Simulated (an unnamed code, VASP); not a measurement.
## MnS: VASP beside the unnamed code

File INCAR:

```
SYSTEM = MnS
ALGO = Normal
EDIFF = 1E-6
EDIFFG = -0.01
ENCUT = 600
GGA = PE
IBRION = 2
ISIF = 3
ISMEAR = -1
ISPIN = 2
LASPH = .TRUE.
LCHARG = .FALSE.
LDAU = .TRUE.
LDAUJ = 0 0
LDAUL = 2 -1
LDAUPRINT = 1
LDAUTYPE = 2
LDAUU = 1 0
LMAXMIX = 4
LORBIT = 11
LREAL = .FALSE.
LWAVE = .FALSE.
MAGMOM = 4 0
NELM = 150
NSW = 60
PREC = Accurate
SIGMA = 0.05
```

The input KPOINTS:

```
k-points
0
G
  9 9 9
  0 0 0
```

The input POSCAR:

```
MnS
1.0
    0.0000000000      2.4734634191      2.4734634191
    2.4734634191      0.0000000000      2.4734634191
    2.4734634191      2.4734634191      0.0000000000
Mn S
1 1
Direct
    0.0000000000      0.0000000000      0.0000000000
    0.7500000000      0.7500000000      0.7500000000
```

File input.yaml:

```yaml
crystal:
  lattice:
    - [0.0, 2.4734634191, 2.4734634191]
    - [2.4734634191, 0.0, 2.4734634191]
    - [2.4734634191, 2.4734634191, 0.0]
  atoms:
    - { symbol: Mn, position: [0.0, 0.0, 0.0], spin: 4.0 }
    - { symbol: S, position: [0.75, 0.75, 0.75] }
hamiltonian:
  xc: pbe
  pseudopotentials: { kind: paw }
  hubbard: { sites: [{ species: Mn, l: d, u_eff: 1.0 }] }
magnetization:
  spin_polarized: true
kpoints:
  mp_grid: { grid: [9, 9, 9] }
scf:
  occupations: { method: fermi_dirac, width: 0.05 }
output:
  forces: true
  stress: true
relax:
  f_tol: 0.01
  max_steps: 40
  cell: { stress_tol: 0.05 }
```

Alike in both runs: task relaxation of cell and atoms; functional PBE; k mesh 9 × 9 × 9; occupations fermi-dirac, width 0.05 eV; collinear spin; Hubbard terms Mn d U = 1.0 eV.

|  | VASP | unnamed code |
| --- | --- | --- |
| version | VASP 6.6.1 | unnamed code |
| potentials or method | VASP PAW PBE potentials, release 64 (Mn_pv, S) | unnamed-code PAW |
| plane-wave cutoff (eV) | 600 | 420 |
| valence electrons in the cell | 19 | 21 |

```csv
,VASP,unnamed code,unnamed code less VASP
net moment per atom (μB),0.05,2.50,+2.450
size of the moment on the site where the two differ most (μB),0.10,4.29,+4.191
relaxed volume (Å³/atom),15.57,22.87,+7.301
relaxed cell length with the largest relative difference (Å),3.531,4.014,+0.4830
```

The net moments are unlike, so the other rows may belong to different states. Site moments also hang on the region over which each program counts them. The programs project onto different local orbitals, so the same U acts differently, and such runs can settle in different states. VASP's potentials hold 19 valence electrons a cell and the unnamed code's 21, so a difference there can come from the potentials and not from the codes.

Noted on the unnamed code's run: the magnetic or orbital state may not be the lowest; the volume moved by over 15 %; the plane-wave basis is chosen anew once the cell has moved, so the energies of steps on either side of that aren't comparable.

How long it took:

|  | VASP | unnamed code |
| --- | --- | --- |
| wall time | not given | 14 s |
| run on | 1 core | 2 threads |
| processor | Intel Xeon 8259CL | AMD EPYC 9B14 (Zen 4) |
| launch command | `mpirun -np 1 vasp_std > vasp.out` | `dft run input.yaml --threads 2 --pin off --max-ram 5120MiB --backend cpu --events-out ev --progress --plain --runs-dir out` |

Each run was timed once on a host shared with other jobs, which can slow it. The unnamed code's time covers its whole relaxation, of 10 steps. The unnamed code was a development build. These times show the scale of the cost.
